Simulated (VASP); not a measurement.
The system is Ce.

```
Ce
1.0
     0.00000    2.26119    2.26119
     2.26119    0.00000    2.26119
     2.26119    2.26119    0.00000
Ce
1
Cartesian
  0.0000 0.0000 0.0000
```

Base run:

- Program: VASP 6.6.1
- Functional: LDA
- Potentials or basis: VASP PAW LDA potentials, release 64 (Ce)
- Cutoff: 500 eV
- k mesh: 12 × 12 × 12
- Occupations: fermi-dirac, width 0.1 eV
- Spin: collinear spin, ferromagnetic start
- Starting moments: [1.0] μB

Its results: band gap on the k mesh zero (filled and empty bands overlap); pressure -0.4 GPa; net moment 0.00 μB per cell.

Problem. The run is repeated on the same cell with these changes: occupations from fermi-dirac, width 0.1 eV to fermi-dirac, width 0.2 eV. What comes out?

Solution. Band gap on the k mesh zero (filled and empty bands overlap); pressure 1.1 GPa; net moment 0.00 μB per cell.

Caveats: the magnetic or orbital state may not be the lowest; the moments typed at the start vanished in this run; spin-orbit coupling is left out, which moves the levels of the heavy elements; semilocal functionals describe open f shells poorly, which spoils levels, moments and volumes.

Of two timed runs behind this (LDA single point), the shorter needed 35 s of wall time and the longer 58 s, on one MPI rank of Intel Xeon (Emerald Rapids) or Intel Xeon 8481C. Launch command: `mpirun -np 1 vasp_std > vasp.out`. The hosts were shared with other jobs.
